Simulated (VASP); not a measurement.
# LiBr (I4mm) in VASP: single point with PBE

Aim: the single point of LiBr with PBE.

Everything below comes from runs of VASP 6.6.1. Logs are shortened: lines on timing, memory, paths and dates and some standing lists are left out, and cuts for length are marked.

## Step 1: The cell of the first run

Symmetry: I4mm, No. 107, tetragonal system. Conventional cell: a = 3.850 Å, b = 3.850 Å, c = 5.445 Å, α = 90.00°, β = 90.00°, γ = 90.00°. Li (site symmetry 4mm) has 6 Br at 2.52 to 2.92 Å within 3.3 Å. Br (site symmetry 4mm) has 6 Li at 2.52 to 2.92 Å within 3.3 Å.

## Step 2: Single point, PBE

INCAR reads:

```
SYSTEM = LiBr
PREC = Accurate ; ENCUT = 750
EDIFF = 1E-6 ; ISMEAR = 1
SIGMA = 0.014 ; LREAL = .False.
LASPH = .True. ; NELM = 120
ALGO = Normal ; ISIF = 2
LWAVE = .False. ; LCHARG = .True.
GGA = PE ; LELF = .True.
LVHAR = .True. ; NBANDS = 12
GGA_COMPAT = .False.
```

KPOINTS reads:

```
Automatic mesh
0
Gamma
  4 4 4
  0 0 0
```

POSCAR reads:

```
LiBr
1.0
    0.0000000000      2.7226905798      2.7226905798
    2.7226905798      0.0000000000      2.7226905798
    2.7226905798      2.7226905798      0.0000000000
Li Br
1 1
Direct
    0.0000000000      0.0000000000      0.0000000000
    0.4632716252      0.5367283748      0.5367283748
```

Potentials or basis: VASP PAW PBE potentials, release 64 (Li_sv, Br).

Command:

```
cat potpaw_PBE.64/Li_sv/POTCAR potpaw_PBE.64/Br/POTCAR > POTCAR
mpirun -np 1 vasp_std > vasp.out
```

OUTCAR:

```text
SYSTEM = LiBr
   PREC = Accurate
   ENCUT = 750
   EDIFF = 1E-6
   ISMEAR = 1
   LREAL = .False.
   LASPH = .True.
   NELM = 120
   ISIF = 2
   GGA = PE

 ion  position               nearest neighbor table
   1  0.000  0.000  0.000-   2 2.52
   2  0.463  0.537  0.537-   1 2.52

  LATTYP: Found a face centered cubic cell.
 ALAT       =     5.4453811596

  Lattice vectors:

 A1 = (   0.0000000000,   2.7226905798,   2.7226905798)
 A2 = (   2.7226905798,   0.0000000000,   2.7226905798)
 A3 = (   2.7226905798,   2.7226905798,   0.0000000000)

Analysis of symmetry for initial positions (statically):
=====================================================================
 Subroutine PRICEL returns:
 Original cell was already a primitive cell.

 Routine SETGRP: Setting up the symmetry group for a
 face centered cubic supercell.

 Subroutine GETGRP returns: Found  8 space group operations
 (whereof  8 operations were pure point group operations)
 out of a pool of 48 trial point group operations.

The static configuration has the point symmetry C_4v.

Analysis of symmetry for dynamics (positions and initial velocities):
=====================================================================
 Subroutine PRICEL returns:
 Original cell was already a primitive cell.

 Routine SETGRP: Setting up the symmetry group for a
 face centered cubic supercell.

 Subroutine GETGRP returns: Found  8 space group operations
 (whereof  8 operations were pure point group operations)
 out of a pool of 48 trial point group operations.

The dynamic configuration has the point symmetry C_4v.

 Subroutine INISYM returns: Found  8 space group operations
 (whereof  8 operations are pure point group operations),
 and found     1 'primitive' translations

----------------------------------------------------------------------------------------

                                     Primitive cell

  volume of cell :      40.3669

  direct lattice vectors                    reciprocal lattice vectors
     0.000000000  2.722690580  2.722690580    -0.183641874  0.183641874  0.183641874
     2.722690580  0.000000000  2.722690580     0.183641874 -0.183641874  0.183641874
     2.722690580  2.722690580  0.000000000     0.183641874  0.183641874 -0.183641874

  length of vectors
     3.850465944  3.850465944  3.850465944     0.318077056  0.318077056  0.318077056

  position of ions in fractional coordinates (direct lattice)
     0.000000000  0.000000000  0.000000000
     0.463271625  0.536728375  0.536728375

[... 74 lines left out ...]
   PSTRESS=    0.0 pullay stress
   NELECT =      10.0000    total number of electrons
   NUPDOWN=      -1.0000    fix difference up-down
   EMIN   =  10.00;   EMAX   =-10.00  energy-range for DOS
   EFERMI =   0.00;   METHOD = LEGACY
   ISMEAR =     1;   SIGMA  =   0.01  broadening in eV -4-tet -1-fermi 0-gaus
   EFERMI_NEDOS =   21; number of points for ismear=-14 and -15
   IALGO  =     38    algorithm
   IMIX   =      4    mixing-type and parameters
     AMIX     =   0.40;   BMIX     =  1.00
     AMIX_MAG =   1.60;   BMIX_MAG =  1.00
  volume/ion in A,a.u.               =      20.18       136.20
  Fermi-wavevector in a.u.,A,eV,Ry     =   1.028174  1.942967 14.383282  1.057141
  Thomas-Fermi vector in A             =   2.162157
   LORBIT       =      0    0 simple, 1 ext, 2 COOP (PROOUT), +10 PAW based schemes
   GGA     = PE    functional components
   LHFCALC =     F    Hartree Fock is set to
   AEXX    =    0.0000 exact exchange contribution
   IVDW    =     0    specifies the selected vdW correction
   LEPSILON=     F    determine dielectric tensor
   LRPA    =     F    only Hartree local field effects (RPA)
 non-spin polarized calculation
 Methfessel and Paxton  Order N= 1 SIGMA  =   0.01
  energy-cutoff  :      750.00
  volume of cell :       40.37
 maximum number of plane-waves:      1893
 NGX is ok and might be reduce to    36
   NGX = 17   NGY = 17   NGZ = 17

 number of electron      10.0000002 magnetization

 Free energy of the ion-electron system (eV)
  ---------------------------------------------------
  ext. energy  EPLUGINS =         0.00000000
  ---------------------------------------------------
  free energy    TOTEN  =        -6.61091059 eV

  energy without entropy =       -6.61091059  energy(sigma->0) =       -6.61091059

 E-fermi :   0.6825     XC(G=0):  -8.5411

 val. band max:        0.5416262587   @ k =   0.0000   0.0000   0.0000
 cond. band min:       5.6025114115   @ k =   0.0000   0.0000   0.0000
 fundamental gap:      5.0608851528
 Fermi energy:         0.6825135328

 k-point     1 :       0.0000    0.0000    0.0000
  band No.  band energies     occupation
      1     -43.8048      2.00000
      2     -13.0084      2.00000
      3       0.4944      2.00000
      4       0.5416      2.00000
      5       0.5416      2.00000
      6       5.6025      0.00000
      7      10.8558      0.00000
      8      10.8558      0.00000
      9      11.0754      0.00000
     10      12.7439      0.00000
     11      13.1368      0.00000
     12      13.1368      0.00000
[... 166 lines left out ...]
 k-point    13 :       0.5000    0.2500   -0.2500
  band No.  band energies     occupation
      1     -43.8031      2.00000
      2     -12.2992      2.00000
      3      -1.7119      2.00000
      4      -1.7119      2.00000
      5      -0.6815      2.00000
      6       8.2117      0.00000
      7       9.7241      0.00000
      8       9.9993      0.00000
      9       9.9993      0.00000
     10      14.8180      0.00000
     11      14.8180      0.00000
     12      18.2200      0.00000

------------------------ aborting loop because EDIFF is reached ----------------------------------------

  FORCE on cell =-STRESS in cart. coord.  units (eV):
  Direction    XX          YY          ZZ          XY          YZ          ZX
  --------------------------------------------------------------------------------------
  -------------------------------------------------------------------------------------
  Total        0.6052604      0.2580184      0.2580184     -0.0000000      0.0000000      0.0000000
  in kB       24.0230418     10.2408612     10.2408612     -0.0000000      0.0000000      0.0000000
  external PRESSURE =      14.8349214 kB  Pullay stress =       0.0000000 kB

 VOLUME and BASIS-vectors are now :
 -----------------------------------------------------------------------------
  energy-cutoff  :      750.00
  volume of cell :       40.37
      direct lattice vectors                 reciprocal lattice vectors
     0.000000000  2.722690580  2.722690580    -0.183641874  0.183641874  0.183641874
     2.722690580  0.000000000  2.722690580     0.183641874 -0.183641874  0.183641874
     2.722690580  2.722690580  0.000000000     0.183641874  0.183641874 -0.183641874

 POSITION                                       TOTAL-FORCE (eV/Angst)
 -----------------------------------------------------------------------------------
      0.00000      0.00000      0.00000         0.168196      0.000000      0.000000
      2.92269      2.72269      2.72269        -0.168196      0.000000      0.000000
 -----------------------------------------------------------------------------------
    total drift:                               -0.000052     -0.000000     -0.000000

  FREE ENERGIE OF THE ION-ELECTRON SYSTEM (eV)
  ---------------------------------------------------
  free  energy   TOTEN  =        -6.6109105853 eV

  energy  without entropy=       -6.6109105853  energy(sigma->0) =       -6.61091059
```

stdout:

```text
POSCAR found type information on POSCAR LiBr
 POSCAR found :  2 types and       2 ions
 scaLAPACK will be used
 LDA part: xc-table for (Slater+PW92), standard interpolation
 POSCAR, INCAR and KPOINTS ok, starting setup
 FFT: planning ... GRIDC
 FFT: planning ... GRID_SOFT
 FFT: planning ... GRID
 WAVECAR not read
 entering main loop
```

Wall time 10 s (1 thread of Intel Xeon 6975P-C (Granite Rapids), shared host); peak memory 0.2 GiB.

Results:

| Quantity | Value |
| --- | --- |
| Free energy | -6.6109 eV |
| Pressure | 1.5 GPa |
| Largest force | 0.168 eV/Å |
| Band gap on the k mesh | 5.06 eV, direct |

Forces in eV/Å, atoms in the order of the input:
```
Li   0.168  0.000  0.000
Br  -0.168  0.000  0.000
```

Levels at points of the mesh, in eV from the valence-band top:
```csv
k point,band 3,band 4,band 5,band 6,band 7,band 8
"(0.00, 0.00, 0.00)",-0.05,0.00,0.00,5.06,10.31,10.31
"(0.50, 0.00, 0.00)",-3.02,-0.32,-0.29,5.66,8.12,8.18
"(0.50, 0.50, 0.00)",-3.03,-1.23,-1.19,6.26,6.96,11.87
"(0.00, 0.50, 0.50)",-3.03,-1.21,-1.21,6.26,7.06,12.03
```

Caveat: the k points lie up to 0.50 Å⁻¹ apart.
